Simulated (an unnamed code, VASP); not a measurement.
One calculation of Rb4Sn, two programs

```
Rb Sn
1.0
     6.66617    0.00000    0.00000
    -3.33308    5.77307    0.00000
     0.00000    0.00000    5.64039
Rb Sn
4 1
Cartesian
  3.3331 0.0000 2.8202
  -1.6665 2.8865 2.8202
  1.6665 2.8865 2.8202
  0.0000 0.0000 0.0000
  0.0000 0.0000 2.8202
```

Alike in both runs: task relaxation of cell and atoms; functional PBE; k mesh 3 × 3 × 4; occupations gaussian, width 0.1 eV; no spin polarisation.

|  | VASP | unnamed code |
| --- | --- | --- |
| version | VASP 6.6.1 | unnamed code |
| potentials or method | VASP PAW PBE potentials, release 64 (Rb_sv, Sn_d), cutoff 600 eV | scalar-relativistic, plane waves, PAW |
| valence electrons in the cell | 50 | 50 |

|  | VASP | unnamed code | unnamed code less VASP |
| --- | --- | --- | --- |
| gap on the k mesh at the Fermi level, each at its own relaxed structure (eV) | none | none | - |
| relaxed volume (Å³/atom) | 82.42 | 77.39 | -5.031 |
| relaxed cell length with the largest relative difference (Å) | 8.225 | 8.048 | -0.1771 |

A gap of «none» marks a metal or a gap that the smearing closes. One of these differences is far larger than is usual between the two programs; its cause wasn't traced.

The k mesh is coarse, so the values compare programs but aren't converged. Noted on VASP's run: the volume moved by over 15 %.

Cost of the runs:

|  | VASP | unnamed code |
| --- | --- | --- |
| wall time | not given | 24 s |
| run on | 1 core | 1 thread |
| processor | virtual AMD Turin | Intel Xeon at 2.7 GHz |
| launch command | `mpirun -np 1 vasp_std > vasp.out` | `dft run input.yaml --threads 1 --pin off --max-ram 2560MiB --backend cpu --events-out ev --progress --plain --runs-dir out` |

Each run was timed once on a shared host, so it is rough. The unnamed code's time covers its whole relaxation, of 7 steps. The unnamed code was a development build. These times show the scale of the cost.
